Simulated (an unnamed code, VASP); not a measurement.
**One calculation of SnO2, two programs**

The input INCAR:

```
SYSTEM = SnO2
  PREC = Accurate
  ENCUT = 520
  EDIFF = 1E-7
  ISMEAR = 0
  SIGMA = 0.05
  LREAL = .False.
  LASPH = .True.
  NELM = 100
  ALGO = Normal
  ISIF = 2
  LWAVE = .False.
  LCHARG = .False.
  GGA = PE
  NBANDS = 64
```

The input KPOINTS:

```
Automatic mesh
0
Gamma
  6 6 6
  0 0 0
```

Contents of POSCAR:

```
SnO2
1.0
    5.1010798519      0.0000000000      0.0000000000
    0.0000000000      5.9576823571      0.0000000000
    0.0000000000      0.0000000000      5.6496391678
Sn O
4 8
Direct
    0.5000000000      0.6651654903      0.7500000000
    0.0000000000      0.8348345097      0.2500000000
    0.5000000000      0.3348345097      0.2500000000
    0.0000000000      0.1651654903      0.7500000000
    0.7301204269      0.6070551965      0.0781681516
    0.2301204269      0.8929448035      0.9218318484
    0.7698795731      0.8929448035      0.5781681516
    0.2698795731      0.6070551965      0.4218318484
    0.7301204269      0.3929448035      0.5781681516
    0.2301204269      0.1070551965      0.4218318484
    0.7698795731      0.1070551965      0.0781681516
    0.2698795731      0.3929448035      0.9218318484
```

Input for the unnamed code:

```yaml
crystal:
  lattice:
    - [5.1010798519, 0.0, 0.0]
    - [0.0, 5.9576823571, 0.0]
    - [0.0, 0.0, 5.6496391678]
  atoms:
    - { symbol: Sn, position: [0.5, 0.6651654903, 0.75] }
    - { symbol: Sn, position: [0.0, 0.8348345097, 0.25] }
    - { symbol: Sn, position: [0.5, 0.3348345097, 0.25] }
    - { symbol: Sn, position: [0.0, 0.1651654903, 0.75] }
    - { symbol: O, position: [0.7301204269, 0.6070551965, 0.0781681516] }
    - { symbol: O, position: [0.2301204269, 0.8929448035, 0.9218318484] }
    - { symbol: O, position: [0.7698795731, 0.8929448035, 0.5781681516] }
    - { symbol: O, position: [0.2698795731, 0.6070551965, 0.4218318484] }
    - { symbol: O, position: [0.7301204269, 0.3929448035, 0.5781681516] }
    - { symbol: O, position: [0.2301204269, 0.1070551965, 0.4218318484] }
    - { symbol: O, position: [0.7698795731, 0.1070551965, 0.0781681516] }
    - { symbol: O, position: [0.2698795731, 0.3929448035, 0.9218318484] }
basis:
  ecutwfc: 520.0
kpoints:
  mp_grid: { grid: [6, 6, 6] }
hamiltonian:
  xc: pbe
  pseudopotentials: { kind: paw, paw: { folder: soft_1 } }
scf:
  occupations: { method: gaussian, width: 0.05 }
output:
  forces: true
  stress: true
  eigenvalues: true
  write_density: true
  write_potential: true
  elf: true
  volumetric_format: npy
```

Change from the starting cell: volume 14.308 Å^3 an atom, stretch along b over the lengths across it, relative to the relaxed cell 0.9607.

Alike in both runs: task single point; functional PBE; k mesh 6 × 6 × 6; occupations gaussian, width 0.05 eV; no spin polarisation.

```csv
,VASP,unnamed code
version,VASP 6.6.1,unnamed code
potentials or method,"VASP PAW PBE potentials, release 64 (Sn_d, O)","scalar-relativistic, plane waves, PAW"
plane-wave cutoff (eV),520,520
valence electrons in the cell,104,104
```

```csv
,VASP,unnamed code,unnamed code less VASP
gap on the k mesh at the Fermi level (eV),none,none,-
pressure (GPa),-18.4,-18.7,-0.32
"traceless stress, the component that is largest in VASP (GPa)",3.75,3.75,+0.002
rms of the force components (eV/Å),0.190,0.196,+0.0053
```

Atom by atom the forces differ by 0.006 eV/Å (rms over components). A gap of «none» marks a metal or a gap that the smearing closes. With one functional, cell and mesh, what is left measures potentials, basis and numerics.

Cost of the runs:

- unnamed code: 12 s of wall time on 4 threads of an Intel Xeon Platinum 8488C (Sapphire Rapids), started by `dft run input.yaml --threads 4 --pin off --max-ram 8192MiB --backend cpu --events-out ev --progress --plain --runs-dir out`.

Each time is that of a single run on a host shared with other jobs, which can slow it. A time includes anything else that the run computed. The unnamed code was a development build. These times show the scale of the cost.
